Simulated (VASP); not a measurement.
# GaP (F-43m) in VASP: further runs, part 2 of 2

VASP 6.6.1. Earlier steps stand in the parts before.

**3. G0W0 quasiparticle levels, HSE06**

Input file POSCAR:

```
GaP
1.0
    0.0000000000      2.7254101930      2.7254101930
    2.7254101930      0.0000000000      2.7254101930
    2.7254101930      2.7254101930      0.0000000000
Ga P
1 1
Direct
    0.0000000000      0.0000000000      0.0000000000
    0.2500000000      0.2500000000      0.2500000000
```

Input file INCAR.step1:

```
SYSTEM = GaP
PREC     = Accurate       ! precision mode
ENCUT    = 500            ! plane-wave cutoff, eV
EDIFF    = 1E-5           ! SCF threshold, eV
ISMEAR   = 0              ! smearing method
SIGMA    = 0.02           ! smearing width, eV
LREAL    = .FALSE.        ! projectors in reciprocal space
LASPH    = .TRUE.         ! aspherical terms in the spheres
NELM     = 100            ! most SCF steps
ALGO     = Normal         ! electronic algorithm
ISIF     = 2              ! what is computed and relaxed
LWAVE    = .TRUE.         ! write WAVECAR
LCHARG   = .FALSE.        ! write CHGCAR
GGA      = PE             ! functional
```

Input file INCAR.step2:

```
SYSTEM = GaP
PREC     = Accurate       ! precision mode
ENCUT    = 500            ! plane-wave cutoff, eV
EDIFF    = 1E-8           ! SCF threshold, eV
ISMEAR   = 0              ! smearing method
SIGMA    = 0.01           ! smearing width, eV
LREAL    = .FALSE.        ! projectors in reciprocal space
LASPH    = .TRUE.         ! aspherical terms in the spheres
NELM     = 100            ! most SCF steps
ALGO     = Normal         ! electronic algorithm
LWAVE    = .TRUE.         ! write WAVECAR
LCHARG   = .FALSE.        ! write CHGCAR
GGA      = PE             ! functional
LHFCALC  = .TRUE.         ! exact exchange
HFSCREEN = 0.2            ! screening, 1/A
PRECFOCK = Normal       
ISTART   = 1
```

Input file INCAR.step3:

```
SYSTEM = GaP
PREC     = Accurate       ! precision mode
ENCUT    = 500            ! plane-wave cutoff, eV
EDIFF    = 1E-8           ! SCF threshold, eV
ISMEAR   = 0              ! smearing method
SIGMA    = 0.01           ! smearing width, eV
LREAL    = .FALSE.        ! projectors in reciprocal space
LASPH    = .TRUE.         ! aspherical terms in the spheres
NELM     = 1              ! most SCF steps
ALGO     = Exact          ! electronic algorithm
LWAVE    = .TRUE.         ! write WAVECAR
LCHARG   = .FALSE.        ! write CHGCAR
GGA      = PE             ! functional
LHFCALC  = .TRUE.         ! exact exchange
HFSCREEN = 0.2            ! screening, 1/A
PRECFOCK = Normal       
ISTART   = 1            
NBANDS   = 62             ! bands
LOPTICS  = .TRUE.         ! frequency-dependent dielectric function
```

Input file INCAR.step4:

```
SYSTEM = GaP
PREC     = Accurate       ! precision mode
ENCUT    = 500            ! plane-wave cutoff, eV
EDIFF    = 1E-8           ! SCF threshold, eV
ISMEAR   = 0              ! smearing method
SIGMA    = 0.01           ! smearing width, eV
LREAL    = .FALSE.        ! projectors in reciprocal space
LASPH    = .TRUE.         ! aspherical terms in the spheres
ALGO     = EVGW0          ! electronic algorithm
LWAVE    = .FALSE.        ! write WAVECAR
LCHARG   = .FALSE.        ! write CHGCAR
GGA      = PE             ! functional
LHFCALC  = .TRUE.         ! exact exchange
HFSCREEN = 0.2            ! screening, 1/A
PRECFOCK = Fast         
ISTART   = 1            
NELMGW   = 1            
NBANDS   = 62             ! bands
ENCUTGW  = 150.0          ! cutoff of the response function
NOMEGA   = 48             ! frequency points
NBANDSGW = 17
```

Input file KPOINTS:

```
regular mesh
0
G
  4 4 4
  0 0 0
```

Potentials or basis: VASP PAW PBE potentials, release 64 (Ga_d_GW, P_GW).

Run with:

```bash
> cat potpaw_PBE.64/Ga_d_GW/POTCAR potpaw_PBE.64/P_GW/POTCAR > POTCAR
> cp INCAR.step1 INCAR
> mpirun -np 1 vasp_std > vasp.out
> cp INCAR.step2 INCAR
> mpirun -np 1 vasp_std > vasp.out
> cp INCAR.step3 INCAR
> mpirun -np 1 vasp_std > vasp.out
> cp INCAR.step4 INCAR
> mpirun -np 1 vasp_std > vasp.out
```

OUTCAR:

```text
SYSTEM = GaP
   PREC = Accurate
   ENCUT = 500
   EDIFF = 1E-8
   ISMEAR = 0
   LREAL = .FALSE.
   LASPH = .TRUE.
   GGA = PE
   LHFCALC = .TRUE.
   HFSCREEN = 0.2
   PRECFOCK = Fast
   ISTART = 1
   NELMGW = 1
   ENCUTGW = 150.0

 ion  position               nearest neighbor table
   1  0.000  0.000  0.000-   2 2.36   2 2.36   2 2.36   2 2.36
   2  0.250  0.250  0.250-   1 2.36   1 2.36   1 2.36   1 2.36

  LATTYP: Found a face centered cubic cell.
 ALAT       =     5.4508203860

  Lattice vectors:

 A1 = (   0.0000000000,   2.7254101930,   2.7254101930)
 A2 = (   2.7254101930,   0.0000000000,   2.7254101930)
 A3 = (   2.7254101930,   2.7254101930,   0.0000000000)

Analysis of symmetry for initial positions (statically):
=====================================================================
 Subroutine PRICEL returns:
 Original cell was already a primitive cell.

 Routine SETGRP: Setting up the symmetry group for a
 face centered cubic supercell.

 Subroutine GETGRP returns: Found 24 space group operations
 (whereof 24 operations were pure point group operations)
[... 123 lines left out ...]
   LORBIT       =      0    0 simple, 1 ext, 2 COOP (PROOUT), +10 PAW based schemes
   GGA     = PE    functional components
   LHFCALC =     T    Hartree Fock is set to
   PRECFOCK=fast      Normal, Fast or Accurate (Low or Medium for compatibility)
   ENCUT4O =  -1.0   cutoff for four orbital integrals eV
   NKREDX  =     1    reduce k-point grid by
   NKREDY  =     1    reduce k-point grid by
   NKREDZ  =     1    reduce k-point grid by
   AEXX    =    1.0000 exact exchange contribution
   HFSCREEN=    0.0000 screening length (either q_TF or 0.3 A-1)
   HFSCREENC=   0.2000 screening length for correlation (either q_TF or 0.3 A-1)
   ENCUTFOCK=  -1.0 apply spherical cutoff to Coloumb kernel
   IVDW    =     0    specifies the selected vdW correction
   LEPSILON=     F    determine dielectric tensor
   LRPA    =     F    only Hartree local field effects (RPA)
   LRPAFORCE           =     F    calculate RPA forces
   ENCUTGW             = 150.0    cutoff for response function in eV
   ENCUTGWSOFT         = 120.0    soft cutoff for Coulomb kernel in GW response function in eV
   ENCUTLF             =  -1.0    cutoff for local field effects
   NELMGW              =     1    number of iterations in solving QP/BSE equation
   NELMHF              =     1    number of iterations in the inner HF iteration
   NKREDLFX            =     1    NKREDLFY  =   1   NKREDLFZ  =   1
 non-spin polarized calculation
 Gauss-broadening in eV      SIGMA  =   0.01
  energy-cutoff  :      500.00
  volume of cell :       40.49
 maximum number of plane-waves:      1056
  NGX = 16; NGY = 16; NGZ = 16
 maximum number of plane-waves:       176

 QP shifts <psi_nk| G(iteration)W_0 |psi_nk>: iteration 1
 for sc-GW calculations column KS-energies equals QP-energies in previous step
 and V_xc(KS)=  KS-energies - (<T + V_ion + V_H > + <T+V_H+V_ion>^1  + <V_x>^1)

 k-point   1 :       0.0000    0.0000    0.0000
  band No.  KS-energies  QP-energies   sigma(KS)   V_xc(KS)     V^pw_x(r,r')   Z            occupation Imag(sigma)

      1     -13.1491     -13.6208     -25.8672     -25.2065     -35.2163       0.7139       2.0000       0.2962
      2     -13.1491     -13.6208     -25.8672     -25.2065     -35.2163       0.7139       2.0000       0.2962
      3     -13.1491     -13.6208     -25.8672     -25.2065     -35.2163       0.7139       2.0000       0.2962
      4     -13.0472     -13.5457     -26.0036     -25.3061     -35.3140       0.7148       2.0000       0.2657
      5     -13.0472     -13.5457     -26.0036     -25.3061     -35.3140       0.7148       2.0000       0.2657
      6      -9.8377      -9.1914     -12.1595     -13.1038     -18.6489       0.6844       2.0000       1.0683
[... 143 lines left out ...]
      3     -13.0937     -13.5736     -25.9720     -25.3051     -35.3296       0.7197       2.0000       0.2912
      4     -13.0624     -13.5530     -25.9638     -25.2751     -35.2762       0.7123       2.0000       0.2671
      5     -13.0403     -13.5349     -26.0067     -25.3173     -35.3270       0.7174       2.0000       0.2659
      6      -6.5373      -5.9491     -13.3828     -14.2008     -19.0768       0.7192       2.0000       0.7111
[... 9 lines left out ...]
     16      19.0967      19.0932     -10.0875     -10.0829      -4.0106       0.7615       0.0000      -0.6032
     17      19.0993      18.8854      -9.4876      -9.2090      -3.6214       0.7681       0.0000      -0.5865
```

It took 48 min on 1 thread of Intel Xeon Platinum 8488C (Sapphire Rapids), shared host; peak memory 0.63 GiB.

What came out:

| Item | Value |
| --- | --- |
| Quasiparticle gap | 2.34 eV |
| Least direct quasiparticle gap | 3.16 eV |
| Band gap of the starting levels on the mesh | 2.33 eV |
| Least direct gap of the starting levels on the mesh | 2.85 eV |

Caveat: the k points lie up to 0.50 Å⁻¹ apart; bands, screening cutoff and mesh are small and nothing is extrapolated, so the quasiparticle values aren't converged.

**4. G0W0 quasiparticle levels, PBE**

POSCAR is that of step 3.

Input file INCAR.step1:

```
SYSTEM = GaP
PREC = Accurate ; ENCUT = 500
EDIFF = 1E-8 ; ISMEAR = 0
SIGMA = 0.01 ; LREAL = .FALSE.
LASPH = .TRUE. ; NELM = 100
ALGO = Normal ; LWAVE = .TRUE.
LCHARG = .FALSE. ; GGA = PE
```

Input file INCAR.step2:

```
SYSTEM = GaP
PREC = Accurate ; ENCUT = 500
EDIFF = 1E-8 ; ISMEAR = 0
SIGMA = 0.01 ; LREAL = .FALSE.
LASPH = .TRUE. ; NELM = 1
ALGO = Exact ; LWAVE = .TRUE.
LCHARG = .FALSE. ; GGA = PE
NBANDS = 39 ; LOPTICS = .TRUE.
ISTART = 1
```

Input file INCAR.step3:

```
SYSTEM = GaP
PREC = Accurate ; ENCUT = 500
EDIFF = 1E-8 ; ISMEAR = 0
SIGMA = 0.01 ; LREAL = .FALSE.
LASPH = .TRUE. ; ALGO = EVGW0
LWAVE = .FALSE. ; LCHARG = .FALSE.
GGA = PE ; NELMGW = 1
NBANDS = 39 ; ENCUTGW = 100.0
NOMEGA = 48 ; PRECFOCK = Fast
ISTART = 1 ; NBANDSGW = 17
```

Input file KPOINTS:

```
Automatic mesh
0
G
  4 4 4
  0 0 0
```

Potentials or basis: VASP PAW PBE potentials, release 64 (Ga_d_GW, P_GW).

Run with:

```bash
> cat potpaw_PBE.64/Ga_d_GW/POTCAR potpaw_PBE.64/P_GW/POTCAR > POTCAR
> cp INCAR.step1 INCAR
> mpirun -np 1 vasp_std > vasp.out
> cp INCAR.step2 INCAR
> mpirun -np 1 vasp_std > vasp.out
> cp INCAR.step3 INCAR
> mpirun -np 1 vasp_std > vasp.out
```

OUTCAR:

```text
SYSTEM = GaP
   PREC = Accurate
   ENCUT = 500
   EDIFF = 1E-8
   ISMEAR = 0
   LREAL = .FALSE.
   LASPH = .TRUE.
   GGA = PE
   NELMGW = 1
   ENCUTGW = 100.0
   PRECFOCK = Fast
   ISTART = 1

 ion  position               nearest neighbor table
   1  0.000  0.000  0.000-   2 2.36   2 2.36   2 2.36   2 2.36
   2  0.250  0.250  0.250-   1 2.36   1 2.36   1 2.36   1 2.36

  LATTYP: Found a face centered cubic cell.
 ALAT       =     5.4508203860

  Lattice vectors:

 A1 = (   0.0000000000,   2.7254101930,   2.7254101930)
 A2 = (   2.7254101930,   0.0000000000,   2.7254101930)
 A3 = (   2.7254101930,   2.7254101930,   0.0000000000)

Analysis of symmetry for initial positions (statically):
=====================================================================
 Subroutine PRICEL returns:
 Original cell was already a primitive cell.

 Routine SETGRP: Setting up the symmetry group for a
 face centered cubic supercell.

 Subroutine GETGRP returns: Found 24 space group operations
 (whereof 24 operations were pure point group operations)
 out of a pool of 48 trial point group operations.

The static configuration has the point symmetry T_d .

Analysis of symmetry for dynamics (positions and initial velocities):
=====================================================================
 Subroutine PRICEL returns:
 Original cell was already a primitive cell.

 Routine SETGRP: Setting up the symmetry group for a
 face centered cubic supercell.

 Subroutine GETGRP returns: Found 24 space group operations
 (whereof 24 operations were pure point group operations)
 out of a pool of 48 trial point group operations.

The dynamic configuration has the point symmetry T_d .

 Subroutine INISYM returns: Found 24 space group operations
 (whereof 24 operations are pure point group operations),
 and found     1 'primitive' translations
[... 75 lines left out ...]
   LASPH  =      T    aspherical Exc in radial PAW
   ENCUT  =  500.0 eV  36.75 Ry    6.06 a.u.   7.03  7.03  7.03*2*pi/ulx,y,z
   NELM   =     60;   NELMIN=  2; NELMDL=  0     # of ELM steps
   EDIFF  = 0.1E-07   stopping-criterion for ELM
   LREAL  =      F    real-space projection
   EDIFFG = 0.1E-06   stopping-criterion for IOM
   NSW    =      0    number of steps for IOM
   IBRION =     -1    ionic relax: 0-MD 1-quasi-New 2-CG
   NFREE  =      0    steps in history (QN), initial steepest desc. (CG)
   ISIF   =      0    stress and relaxation
   ISYM   =      3    0-nonsym 1-usesym 2-fastsym
   POTIM  = 0.5000    time-step for ionic-motion
   TEBEG  =    0.0;   TEEND  =   0.0 temperature during run
   PSTRESS=    0.0 pullay stress
   NELECT =      18.0000    total number of electrons
   NUPDOWN=      -1.0000    fix difference up-down
   EMIN   =  10.00;   EMAX   =-10.00  energy-range for DOS
   EFERMI =   0.00;   METHOD = LEGACY
   ISMEAR =     0;   SIGMA  =   0.01  broadening in eV -4-tet -1-fermi 0-gaus
   EFERMI_NEDOS =   21; number of points for ismear=-14 and -15
   IALGO  =     38    algorithm
   IMIX   =      4    mixing-type and parameters
     AMIX     =   0.40;   BMIX     =  1.00
     AMIX_MAG =   1.60;   BMIX_MAG =  1.00
  volume/ion in A,a.u.               =      20.24       136.61
  Fermi-wavevector in a.u.,A,eV,Ry     =   1.249464  2.361145 21.240880  1.561161
  Thomas-Fermi vector in A             =   2.383503
   LORBIT       =      0    0 simple, 1 ext, 2 COOP (PROOUT), +10 PAW based schemes
   GGA     = PE    functional components
   LHFCALC =     T    Hartree Fock is set to
   PRECFOCK=fast      Normal, Fast or Accurate (Low or Medium for compatibility)
   ENCUT4O =  -1.0   cutoff for four orbital integrals eV
   NKREDX  =     1    reduce k-point grid by
   NKREDY  =     1    reduce k-point grid by
   NKREDZ  =     1    reduce k-point grid by
   AEXX    =    1.0000 exact exchange contribution
   HFSCREEN=    0.0000 screening length (either q_TF or 0.3 A-1)
   HFSCREENC=   0.0000 screening length for correlation (either q_TF or 0.3 A-1)
   ENCUTFOCK=  -1.0 apply spherical cutoff to Coloumb kernel
   IVDW    =     0    specifies the selected vdW correction
   LEPSILON=     F    determine dielectric tensor
   LRPA    =     F    only Hartree local field effects (RPA)
   LRPAFORCE           =     F    calculate RPA forces
   ENCUTGW             = 100.0    cutoff for response function in eV
   ENCUTGWSOFT         =  80.0    soft cutoff for Coulomb kernel in GW response function in eV
   ENCUTLF             =  -1.0    cutoff for local field effects
   NELMGW              =     1    number of iterations in solving QP/BSE equation
   NELMHF              =     1    number of iterations in the inner HF iteration
   NKREDLFX            =     1    NKREDLFY  =   1   NKREDLFZ  =   1
 non-spin polarized calculation
 Gauss-broadening in eV      SIGMA  =   0.01
  energy-cutoff  :      500.00
  volume of cell :       40.49
 maximum number of plane-waves:      1056
  NGX = 16; NGY = 16; NGZ = 16
   NGX = 13   NGY = 13   NGZ = 13
 maximum number of plane-waves:       100
 NGX is ok and might be reduce to    14

 QP shifts <psi_nk| G(iteration)W_0 |psi_nk>: iteration 1
 for sc-GW calculations column KS-energies equals QP-energies in previous step
 and V_xc(KS)=  KS-energies - (<T + V_ion + V_H > + <T+V_H+V_ion>^1  + <V_x>^1)

 k-point   1 :       0.0000    0.0000    0.0000
  band No.  KS-energies  QP-energies   sigma(KS)   V_xc(KS)     V^pw_x(r,r')   Z            occupation Imag(sigma)

      1     -10.1885     -13.0823     -25.8850     -21.6816     -35.0056       0.6885       2.0000       0.2411
      2     -10.1885     -13.0823     -25.8850     -21.6816     -35.0056       0.6885       2.0000       0.2411
      3     -10.1885     -13.0823     -25.8850     -21.6816     -35.0056       0.6885       2.0000       0.2411
      4     -10.0905     -13.0194     -26.0490     -21.8041     -35.1390       0.6900       2.0000       0.2082
      5     -10.0905     -13.0194     -26.0490     -21.8041     -35.1390       0.6900       2.0000       0.2082
      6      -8.0954      -8.3110     -11.6958     -11.3612     -18.6674       0.6441       2.0000       1.0855
[... 143 lines left out ...]
      3     -10.1298     -13.0572     -25.9991     -21.7755     -35.1210       0.6931       2.0000       0.2331
      4     -10.1059     -13.0243     -26.0145     -21.7779     -35.1081       0.6889       2.0000       0.2120
      5     -10.0822     -13.0203     -26.0550     -21.8144     -35.1538       0.6929       2.0000       0.2068
      6      -5.0302      -5.2825     -13.2136     -12.8510     -19.3210       0.6958       2.0000       0.7260
[... 9 lines left out ...]
     16      18.0432      18.9615      -9.9622     -11.1972      -4.0444       0.7435       0.0000      -0.6868
     17      18.2364      18.7887      -9.4921     -10.2270      -3.7256       0.7514       0.0000      -0.6800
```

OUTCAR.step1:

```text
SYSTEM = GaP
   PREC = Accurate
   ENCUT = 500
   EDIFF = 1E-8
   ISMEAR = 0
   LREAL = .FALSE.
   LASPH = .TRUE.
[... 329 lines left out ...]
      0.00000      0.00000      0.00000        -0.000000      0.000000     -0.000000
      1.36271      1.36271      1.36271         0.000000     -0.000000      0.000000
 -----------------------------------------------------------------------------------
    total drift:                                0.000011      0.000011      0.000011

  FREE ENERGIE OF THE ION-ELECTRON SYSTEM (eV)
  ---------------------------------------------------
  free  energy   TOTEN  =        -8.9588998932 eV

  energy  without entropy=       -8.9588998932  energy(sigma->0) =       -8.95889989
```

OUTCAR.step2:

```text
SYSTEM = GaP
   PREC = Accurate
   ENCUT = 500
   EDIFF = 1E-8
[... 729 lines left out ...]
  --------------------------------------------------------------------------------------------------------------
     0.00000    19.67826    19.67826    19.67826     0.00000     0.00000     0.00000
     0.68895    20.77870    20.77870    20.77870     0.00000     0.00000     0.00000
     1.37789    26.31007    26.31007    26.31007     0.00000     0.00000     0.00000
     2.06684    19.44828    19.44828    19.44828     0.00000     0.00000     0.00000
     2.75578    39.11207    39.11207    39.11207    -0.00000    -0.00000     0.00000
     3.44473     9.82011     9.82011     9.82011     0.00000     0.00000     0.00000
[... 92 lines left out ...]
    67.51665     0.90942     0.90942     0.90942    -0.00000    -0.00000    -0.00000
    68.20560     0.91158     0.91158     0.91158    -0.00000    -0.00000    -0.00000
```

Run time: 49 s. Hardware: 1 thread of AMD EPYC 9R45 (Zen 5), shared host; peak memory 0.34 GiB.

What came out:

```
Quasiparticle gap                                   : 1.98 eV
Least direct quasiparticle gap                      : 2.76 eV
Band gap of the starting levels on the mesh         : 1.63 eV
Least direct gap of the starting levels on the mesh : 1.81 eV
```

Caveat: the k points lie up to 0.50 Å⁻¹ apart; bands, screening cutoff and mesh are small and nothing is extrapolated, so the quasiparticle values aren't converged.
